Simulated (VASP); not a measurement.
# CO2 (I-42d) in VASP: notebook

CO2 is run at these levels: r2SCAN; tasks: single point.

Everything below comes from runs of VASP 6.6.1. Logs are shortened: lines on timing, memory, paths and dates and some standing lists are left out, and cuts for length are marked.

## (1) The cell of the first run

Symmetry: I-42d, No. 122, tetragonal system. Conventional cell: a = 3.915 Å, b = 3.915 Å, c = 5.926 Å, α = 90.00°, β = 90.00°, γ = 90.00°. C (site symmetry -4) has 4 O at 1.39 Å within 1.9 Å. Within 1.9 Å of O (site symmetry 2) lie 2 C at 1.39 Å.

## (2) Single point, r2SCAN

File POSCAR:

```
CO2
1.0
   -1.9573239075      1.9573239075      2.9628125265
    1.9573239075     -1.9573239075      2.9628125265
    1.9573239075      1.9573239075     -2.9628125265
C O
2 4
Direct
    0.0000000000      0.0000000000      0.0000000000
    0.7500000000      0.2500000000      0.5000000000
    0.3750000000      0.2922286283      0.4172286283
    1.0422286283      0.6250000000      0.9172286283
    0.7077713717      0.1250000000      0.0827713717
    0.8750000000     -0.0422286283      0.5827713717
```

File INCAR.step1:

```
  PREC = Accurate
  ENCUT = 520
  ISMEAR = 0
  SIGMA = 0.1
  LREAL = F
  LASPH = T
  NELM = 60
  NBANDS = 25
  GGA = PE
  ALGO = Normal
  EDIFF = 1E-4
  LWAVE = T
  LCHARG = F
```

File INCAR.step2:

```
  PREC = Accurate
  ENCUT = 520
  EDIFF = 1E-6
  ISMEAR = 0
  SIGMA = 0.1
  LREAL = F
  LASPH = T
  NELM = 60
  ALGO = Normal
  ISIF = 2
  LWAVE = F
  LCHARG = F
  METAGGA = R2SCAN
  LMIXTAU = T
  NBANDS = 25
  ISTART = 1
```

File KPOINTS:

```
Automatic mesh
0
Gamma
  6 6 6
```

Potentials or basis: VASP PAW PBE potentials, release 64 (C, O).

Launch:

```sh
cat potpaw_PBE.64/C/POTCAR potpaw_PBE.64/O/POTCAR > POTCAR
cp INCAR.step1 INCAR
mpirun -np 1 vasp_std > vasp.out
cp INCAR.step2 INCAR
mpirun -np 1 vasp_std > vasp.out
```

OUTCAR:

```text
PREC = Accurate
   ENCUT = 520
   EDIFF = 1E-6
   ISMEAR = 0
   LREAL = F
   LASPH = T
   NELM = 60
   ISIF = 2
   METAGGA = R2SCAN
   ISTART = 1

 ion  position               nearest neighbor table
   1  0.000  0.000  0.000-   3 1.39   4 1.39   5 1.39   6 1.39
   2  0.750  0.250  0.500-   3 1.39   4 1.39   5 1.39   6 1.39
   3  0.375  0.292  0.417-   1 1.39   2 1.39
   4  0.042  0.625  0.917-   1 1.39   2 1.39
   5  0.708  0.125  0.083-   1 1.39   2 1.39
   6  0.875  0.958  0.583-   1 1.39   2 1.39

  LATTYP: Found a body centered tetragonal cell.
 ALAT       =     3.9146478150
 C/A-ratio  =     1.5137057873

  Lattice vectors:

 A1 = (  -1.9573239075,   1.9573239075,   2.9628125265)
 A2 = (   1.9573239075,  -1.9573239075,   2.9628125265)
 A3 = (   1.9573239075,   1.9573239075,  -2.9628125265)

Analysis of symmetry for initial positions (statically):
=====================================================================
 Subroutine PRICEL returns:
 Original cell was already a primitive cell.

 Routine SETGRP: Setting up the symmetry group for a
 body centered tetragonal supercell.

 Subroutine GETGRP returns: Found  8 space group operations
 (whereof  4 operations were pure point group operations)
 out of a pool of 16 trial point group operations.

The static configuration has the point symmetry S_4 .
 The point group associated with its full space group is D_2d.

Analysis of symmetry for dynamics (positions and initial velocities):
=====================================================================
 Subroutine PRICEL returns:
 Original cell was already a primitive cell.

 Routine SETGRP: Setting up the symmetry group for a
 body centered tetragonal supercell.

 Subroutine GETGRP returns: Found  8 space group operations
 (whereof  4 operations were pure point group operations)
 out of a pool of 16 trial point group operations.

The dynamic configuration has the point symmetry S_4 .
 The point group associated with its full space group is D_2d.

 Subroutine INISYM returns: Found  8 space group operations
 (whereof  4 operations are pure point group operations),
 and found     1 'primitive' translations

----------------------------------------------------------------------------------------

                                     Primitive cell

  volume of cell :      45.4035
[... 97 lines left out ...]
   EDIFF  = 0.1E-05   stopping-criterion for ELM
   LREAL  =      F    real-space projection
   EDIFFG = 0.1E-04   stopping-criterion for IOM
   NSW    =      0    number of steps for IOM
   IBRION =     -1    ionic relax: 0-MD 1-quasi-New 2-CG
   NFREE  =      0    steps in history (QN), initial steepest desc. (CG)
   ISIF   =      2    stress and relaxation
   ISYM   =      2    0-nonsym 1-usesym 2-fastsym
   POTIM  = 0.5000    time-step for ionic-motion
   TEBEG  =    0.0;   TEEND  =   0.0 temperature during run
   PSTRESS=    0.0 pullay stress
   NELECT =      32.0000    total number of electrons
   NUPDOWN=      -1.0000    fix difference up-down
   EMIN   =  10.00;   EMAX   =-10.00  energy-range for DOS
   EFERMI =   0.00;   METHOD = LEGACY
   ISMEAR =     0;   SIGMA  =   0.10  broadening in eV -4-tet -1-fermi 0-gaus
   EFERMI_NEDOS =   21; number of points for ismear=-14 and -15
   IALGO  =     38    algorithm
   IMIX   =      4    mixing-type and parameters
     AMIX     =   0.40;   BMIX     =  1.00
     AMIX_MAG =   1.60;   BMIX_MAG =  1.00
  volume/ion in A,a.u.               =       7.57        51.07
  Fermi-wavevector in a.u.,A,eV,Ry     =   1.456895  2.753133 28.878958  2.122544
  Thomas-Fermi vector in A             =   2.573760
   LORBIT       =      0    0 simple, 1 ext, 2 COOP (PROOUT), +10 PAW based schemes
   METAGGA = R2SCAN    functional components
   LHFCALC =     F    Hartree Fock is set to
   AEXX    =    0.0000 exact exchange contribution
   IVDW    =     0    specifies the selected vdW correction
   LEPSILON=     F    determine dielectric tensor
   LRPA    =     F    only Hartree local field effects (RPA)
 non-spin polarized calculation
 Gauss-broadening in eV      SIGMA  =   0.10
  energy-cutoff  :      520.00
  volume of cell :       45.40
 maximum number of plane-waves:      1236
   NGX = 15   NGY = 15   NGZ = 15

 number of electron      31.9999977 magnetization

 Free energy of the ion-electron system (eV)
  ---------------------------------------------------
  ext. energy  EPLUGINS =         0.00000000
  ---------------------------------------------------
  free energy    TOTEN  =       -49.36666992 eV

  energy without entropy =      -49.36666992  energy(sigma->0) =      -49.36666992

 E-fermi :   2.4947     XC(G=0): -12.0589

 val. band max:        2.0108403542   @ k =   0.5000   0.0000   0.0000
 cond. band min:      10.4800972365   @ k =   0.0000   0.0000   0.0000
 fundamental gap:      8.4692568824
 Fermi energy:         2.4947140158

 k-point     1 :       0.0000    0.0000    0.0000
  band No.  band energies     occupation
      1     -23.4054      2.00000
      2     -18.0561      2.00000
      3     -18.0561      2.00000
      4     -17.3257      2.00000
      5     -13.1979      2.00000
      6      -7.9666      2.00000
[... 661 lines left out ...]
     24      17.8563      0.00000
     25      18.1075      0.00000

 [... further k-points ...]

------------------------ aborting loop because EDIFF is reached ----------------------------------------

  FORCE on cell =-STRESS in cart. coord.  units (eV):
  Direction    XX          YY          ZZ          XY          YZ          ZX
  --------------------------------------------------------------------------------------
  -------------------------------------------------------------------------------------
  Total        0.5616680      0.5616680      0.5741324      0.0000000      0.0000000      0.0000000
  in kB       19.8198663     19.8198663     20.2597025      0.0000000      0.0000000      0.0000000
  external PRESSURE =      19.9664784 kB  Pullay stress =       0.0000000 kB

 VOLUME and BASIS-vectors are now :
 -----------------------------------------------------------------------------
  energy-cutoff  :      520.00
  volume of cell :       45.40
      direct lattice vectors                 reciprocal lattice vectors
    -1.957323907  1.957323907  2.962812527     0.000000000  0.255450821  0.168758568
     1.957323907 -1.957323907  2.962812527     0.255450821  0.000000000  0.168758568
     1.957323907  1.957323907 -2.962812527     0.255450821  0.255450821  0.000000000

 POSITION                                       TOTAL-FORCE (eV/Angst)
 -----------------------------------------------------------------------------------
      0.00000      0.00000      0.00000         0.000000     -0.000000     -0.000000
      0.00000      1.95732      1.48141         0.000000     -0.000000      0.000000
      0.65464      0.97866      0.74070         0.109596     -0.000000      0.000000
      2.93599      0.65464     -0.74070        -0.000000      0.109596      0.000000
     -0.97866      1.30268      2.22211         0.000000     -0.109596     -0.000000
      1.30268      0.97866      3.70352        -0.109596     -0.000000     -0.000000
 -----------------------------------------------------------------------------------
    total drift:                                0.000002      0.000002      0.000002

  FREE ENERGIE OF THE ION-ELECTRON SYSTEM (eV)
  ---------------------------------------------------
  free  energy   TOTEN  =       -49.3666699158 eV

  energy  without entropy=      -49.3666699158  energy(sigma->0) =      -49.36666992
```

OUTCAR.step1:

```text
PREC = Accurate
   ENCUT = 520
   ISMEAR = 0
   LREAL = F
[... 911 lines left out ...]
      0.65464      0.97866      0.74070         0.322413     -0.000000     -0.000000
      2.93599      0.65464     -0.74070        -0.000000      0.322413     -0.000000
     -0.97866      1.30268      2.22211        -0.000000     -0.322413      0.000000
      1.30268      0.97866      3.70352        -0.322413     -0.000000      0.000000
 -----------------------------------------------------------------------------------
    total drift:                                0.000002      0.000002      0.000002

  FREE ENERGIE OF THE ION-ELECTRON SYSTEM (eV)
  ---------------------------------------------------
  free  energy   TOTEN  =       -43.3820188722 eV

  energy  without entropy=      -43.3820188721  energy(sigma->0) =      -43.38201887
```

It took 4.6 min on 1 thread of Intel Xeon 8259CL, shared host; peak memory 0.17 GiB.

Results:

```
Free energy            : -49.3667 eV
Pressure               : 2.0 GPa
Largest force          : 0.110 eV/Å
Band gap on the k mesh : 8.47 eV (least direct gap 8.87 eV)
```

Forces in eV/Å, atoms in the order of the input:
```
C    0.000  0.000  0.000
C    0.000  0.000  0.000
O    0.110  0.000  0.000
O    0.000  0.110  0.000
O    0.000 -0.110  0.000
O   -0.110  0.000  0.000
```

Caveat: the PAW data sets were made with another functional, which shifts forces and pressure a little. A k mesh can miss the band edges.

## (3) Single point, r2SCAN

This run uses another cell than the first one, of 11.29 Å³/atom.

File POSCAR:

```
CO2
1.0
   -2.2540098289      2.2540098289      3.3330446540
    2.2540098289     -2.2540098289      3.3330446540
    2.2540098289      2.2540098289     -3.3330446540
C O
2 4
Direct
    0.0000000000      0.0000000000      0.0000000000
    0.7500000000      0.2500000000      0.5000000000
    0.3750000000      0.2224564639      0.3474564639
    0.9724564639      0.6250000000      0.8474564639
    0.7775435361      0.1250000000      0.1525435361
    0.8750000000      0.0275435361      0.6525435361
```

File INCAR.step1:

```
SYSTEM = CO2
  ALGO = Normal
  EDIFF = 1E-4
  ENCUT = 520
  GGA = PE
  ISMEAR = 0
  LASPH = .True.
  LCHARG = .False.
  LREAL = .False.
  LWAVE = .True.
  NBANDS = 25
  NELM = 60
  PREC = Accurate
  SIGMA = 0.1
```

File INCAR.step2:

```
SYSTEM = CO2
  ALGO = Normal
  EDIFF = 1E-6
  ENCUT = 520
  ISIF = 2
  ISMEAR = 0
  ISTART = 1
  LASPH = .True.
  LCHARG = .False.
  LMIXTAU = .True.
  LREAL = .False.
  LWAVE = .False.
  METAGGA = R2SCAN
  NBANDS = 25
  NELM = 60
  PREC = Accurate
  SIGMA = 0.1
```

File KPOINTS:

```
k-points
0
Gamma
  6 6 6
  0 0 0
```

Potentials or basis: VASP PAW PBE potentials, release 64 (C, O).

Launch:

```sh
cat potpaw_PBE.64/C/POTCAR potpaw_PBE.64/O/POTCAR > POTCAR
cp INCAR.step1 INCAR
mpirun -np 1 vasp_std > vasp.out
cp INCAR.step2 INCAR
mpirun -np 1 vasp_std > vasp.out
```

OUTCAR:

```text
SYSTEM = CO2
   EDIFF = 1E-6
   ENCUT = 520
   ISIF = 2
   ISMEAR = 0
   ISTART = 1
   LASPH = .True.
   LREAL = .False.
   METAGGA = R2SCAN
   NELM = 60
   PREC = Accurate

 ion  position               nearest neighbor table
   1  0.000  0.000  0.000-   3 1.47   4 1.47   5 1.47   6 1.47
   2  0.750  0.250  0.500-   3 1.47   4 1.47   6 1.47   5 1.47
   3  0.375  0.222  0.347-   1 1.47   2 1.47
   4  0.972  0.625  0.847-   1 1.47   2 1.47
   5  0.778  0.125  0.153-   1 1.47   2 1.47
   6  0.875  0.028  0.653-   2 1.47   1 1.47

[... 881 lines left out ...]
  -------------------------------------------------------------------------------------
  Total      -11.8564815    -11.8564815    -15.5083023      0.0000000     -0.0000000      0.0000000
  in kB     -280.4488572   -280.4488572   -366.8276866      0.0000000     -0.0000000      0.0000000
  external PRESSURE =    -309.2418004 kB  Pullay stress =       0.0000000 kB

 VOLUME and BASIS-vectors are now :
 -----------------------------------------------------------------------------
  energy-cutoff  :      520.00
  volume of cell :       67.73
      direct lattice vectors                 reciprocal lattice vectors
    -2.254009829  2.254009829  3.333044654     0.000000000  0.221826894  0.150012992
     2.254009829 -2.254009829  3.333044654     0.221826894  0.000000000  0.150012992
     2.254009829  2.254009829 -3.333044654     0.221826894  0.221826894  0.000000000

 POSITION                                       TOTAL-FORCE (eV/Angst)
 -----------------------------------------------------------------------------------
      0.00000      0.00000      0.00000         0.000000     -0.000000      0.000000
      0.00000      2.25401      1.66652         0.000000     -0.000000     -0.000000
      0.43934      1.12700      0.83326         0.344562     -0.000000      0.000000
      1.12700      2.69335      2.49978         0.000000      0.344562      0.000000
     -1.12700      1.81467      2.49978         0.000000     -0.344562     -0.000000
     -0.43934      3.38101      0.83326        -0.344562     -0.000000     -0.000000
 -----------------------------------------------------------------------------------
    total drift:                               -0.000002     -0.000002     -0.000002

  FREE ENERGIE OF THE ION-ELECTRON SYSTEM (eV)
  ---------------------------------------------------
  free  energy   TOTEN  =       -46.4607182949 eV

  energy  without entropy=      -46.4607182949  energy(sigma->0) =      -46.46071829
```

Wall time 5.6 min (1 thread of Intel Xeon 8259CL, shared host); peak memory 0.22 GiB.

What came out:

| Item | Value |
| --- | --- |
| Free energy | -46.4607 eV |
| Pressure | -30.9 GPa |
| Largest force | 0.345 eV/Å |
| Band gap on the k mesh | 5.30 eV (least direct gap 5.45 eV) |

Forces in eV/Å, atoms in the order of the input:
```
C    0.000  0.000  0.000
C    0.000  0.000  0.000
O    0.345  0.000  0.000
O    0.000  0.345  0.000
O    0.000 -0.345  0.000
O   -0.345  0.000  0.000
```

Caveat: the stress differs along the axes, from -37 to -28 GPa; the PAW data sets were made with another functional, which shifts forces and pressure a little. A k mesh can miss the band edges.

[end of part 1 of 2]
